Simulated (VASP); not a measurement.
Here is a VASP 6.6.1 calculation.

Contents of INCAR:

```
PREC = Accurate ; ENCUT = 600
EDIFF = 1E-6 ; ISMEAR = 0
SIGMA = 0.02 ; LREAL = F
LASPH = T ; NELM = 60
ALGO = Normal ; ISIF = 3
LWAVE = F ; LCHARG = F
GGA = PE ; IBRION = 2
NSW = 100 ; EDIFFG = -0.01
```

The input KPOINTS:

```
Automatic mesh
0
Gamma
  6 6 4
```

The input POSCAR:

```
PbS
1.0
    2.9838607981     -2.9828938700      0.0000000000
    2.9838607981      2.9828938700      0.0000000000
   -1.0986781904      0.0000000000     11.1678408944
Pb S
2 2
Direct
    0.2263653800      0.2263653800      0.3722110100
    0.7736346200      0.7736346200      0.6277889900
    0.7295120500      0.7295120500      0.3897323800
    0.2704879500      0.2704879500      0.6102676200
```

Potentials or basis: VASP PAW PBE potentials, release 64 (Pb_d, S).

Command:

```bash
$ cat potpaw_PBE.64/Pb_d/POTCAR potpaw_PBE.64/S/POTCAR > POTCAR
$ mpirun -np 1 vasp_std > vasp.out
```

**Question.** Estimate the band gap on the k mesh.

**Answer.** 2.06 eV.

**Question.** Predict the space group after relaxing (to 0.1 Å).

**Answer.** C2/m (No. 12).

Final structure:
```
CELL_PARAMETERS angstrom
3.00249 -3.00229 -0.00178
3.00249 3.00229 -0.00178
-1.11224 0.00000 11.22806
ATOMIC_POSITIONS crystal
Pb 0.22691 0.22691 0.37487
Pb 0.77309 0.77309 0.62513
S 0.72891 0.72891 0.38543
S 0.27109 0.27109 0.61457
```

Caveat: there is no dipole correction, which matters where the two faces differ; the relaxation moved the vacuum too, so the length across it says nothing of the material; spin-orbit coupling is left out, which moves the levels of the heavy elements.

Time and hardware: the PBE cell relaxation behind this (4 atoms in its input) took 31 min on one MPI rank of Intel Xeon 8259CL. The host was shared with other jobs.
